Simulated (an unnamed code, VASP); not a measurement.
**BP: VASP beside the unnamed code**

```xyz
2
Lattice="3.1905 0.0000 0.0000 -1.5952 2.7630 0.0000 0.0000 0.0000 21.4000" Properties=species:S:1:pos:R:3 pbc="T T T"
B     0.0000    0.0000   13.8963
P     0.0000    1.8420   13.8871
```

Alike in both runs: task single point; functional PBEsol; dispersion D4; k mesh 12 × 12 × 1; occupations gaussian, width 0.04 eV; no spin polarisation.

```csv
,VASP,unnamed code
version,VASP 6.6.1,unnamed code
potentials or method,"VASP PAW PBE potentials, release 64 (B, P)","scalar-relativistic, plane waves, PAW"
plane-wave cutoff (eV),420,420
valence electrons in the cell,8,8
```

```csv
,VASP,unnamed code,unnamed code less VASP
gap on the k mesh at the Fermi level (eV),0.86,0.85,-0.014
least direct gap on the mesh (eV),0.86,0.85,-0.014
rms of the force components (eV/Å),0.014,0.014,+0.0001
```

VASP's potentials were made for PBE, not for PBEsol, and the unnamed code warns of the same on its side. Atom by atom the forces differ by 0.000 eV/Å (rms over components). The unnamed code's warnings: xc potential rough in thin density.

How long it took:

- unnamed code: 1.3 s of wall time on 2 threads of an Intel Xeon 6975P-C (Granite Rapids), started by `dft run input.yaml --threads 2 --pin off --max-ram 5120MiB --backend cpu --events-out ev --progress --plain --runs-dir out`.

Each time is that of a single run on a host shared with other jobs, which can slow it. A time includes anything else that the run computed. The unnamed code was a development build. These times show the scale of the cost.
